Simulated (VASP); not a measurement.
Crystal: Fe.

```
Fe
1.0
     0.00000    2.51451    2.51451
     2.51451    0.00000    2.51451
     2.51451    2.51451    0.00000
Fe
2
Direct
  0.12500 0.12500 0.12500
  0.87500 0.87500 0.87500
```

| Quantity | Value |
| --- | --- |
| Program | VASP 6.6.1 |
| Task | relaxation of cell and atoms |
| Functional | LDA |
| Potentials or basis | VASP PAW LDA potentials, release 64 (Fe) |
| Cutoff | 600 eV |
| k mesh | 11 × 11 × 11 |
| Occupations | fermi-dirac, width 0.1 eV |
| Spin | no spin polarisation |

At the start: pressure -22.5 GPa; volume 15.90 Å³/atom.

Problem. How do energy, volume and symmetry change on relaxing?

Solution. Over 7 steps the energy falls by 215.1 meV/atom and the volume is 13.29 Å³/atom (-16.4 %); space group Fd-3m (No. 227, to 0.05 Å).

Step by step:
```tsv
step	energy change (eV)	largest force (eV/Å)	pressure (GPa)	volume (Å³)
1	0.0000	0.0000	-22.46	31.80
2	0.0207	0.0000	41.84	22.61
3	-0.4299	0.0000	-0.93	26.71
4	-0.4303	0.0000	-0.15	26.60
5	-0.4302	0.0000	0.53	26.50
6	-0.4302	0.0000	-0.55	26.65
7	-0.4303	0.0000	0.02	26.57
```

Final structure:
```xyz
2
Lattice="0.0000 2.3684 2.3684 2.3684 0.0000 2.3684 2.3684 2.3684 0.0000" Properties=species:S:1:pos:R:3 pbc="T T T"
Fe    0.5921    0.5921    0.5921
Fe    4.1448    4.1448    4.1448
```

Caveat: the volume moved by over 15 % at a fixed basis, so the end points are rough; the run has no spin polarisation.

Run time: the LDA cell relaxation behind this (2 atoms in its input) took 40 s of wall time on one MPI rank of Intel Xeon 6975P-C (Granite Rapids). Launch command: `mpirun -np 1 vasp_std > vasp.out`. The host was shared with other jobs, which can slow a run.
